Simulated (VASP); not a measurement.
Write the native input for VASP 6.6.1 that does the following.

```
Task                   : single point
Functional             : PBE
Dispersion             : D3(BJ)
Potentials or basis    : VASP PAW PBE potentials, release 64 (W_sv, S, Se)
Cutoff                 : 400 eV
k mesh                 : 12 × 12 × 1
Occupations            : gaussian, width 0.02 eV
Spin                   : no spin polarisation
Dipole correction      : yes
Further INCAR settings : ALGO = Normal; EDIFF = 1e-06; NBANDS = 20; NELMDL = -8
```

The structure of WSeS lies in POSCAR:

```
WSeS
1.0
    3.3070000000      0.0000000000      0.0000000000
   -1.6535000000      2.8639460103      0.0000000000
    0.0000000000      0.0000000000     32.0000000000
W S Se
1 1 1
Direct
    0.0000000000      0.0000000000      0.5016893361
    0.3333333333      0.6666666667      0.5473805488
    0.3333333333      0.6666666667      0.4507867988
```

The input as run:

INCAR

```
SYSTEM = WSeS
  ALGO = Normal
  DIPOL = 0.5 0.5 0.500
  EDIFF = 1E-6
  ENCUT = 400
  GGA = PE
  GGA_COMPAT = .FALSE.
  IDIPOL = 3
  ISIF = 2
  ISMEAR = 0
  IVDW = 12
  LASPH = .TRUE.
  LCHARG = .FALSE.
  LDIPOL = .TRUE.
  LREAL = .FALSE.
  LWAVE = .FALSE.
  NBANDS = 20
  NELM = 120
  NELMDL = -8
  PREC = Accurate
  SIGMA = 0.02
```

KPOINTS

```
k-points
0
G
  12 12 1
  0 0 0
```

Potentials or basis: VASP PAW PBE potentials, release 64 (W_sv, S, Se).

Run with:

```bash
$ cat potpaw_PBE.64/W_sv/POTCAR potpaw_PBE.64/S/POTCAR potpaw_PBE.64/Se/POTCAR > POTCAR
$ mpirun -np 1 vasp_std > vasp.out
```

Results of the run:

The largest force is 1.163 eV/Å and the band gap on the k mesh is 0.98 eV (least direct gap 1.37 eV). The dispersion energy per atom is -0.312 eV.

Caveat: spin-orbit coupling is left out, which moves the levels of the heavy elements.

Wall time 3.7 min on 1 thread of Intel Xeon 8481C (shared host), peak memory 0.38 GiB.
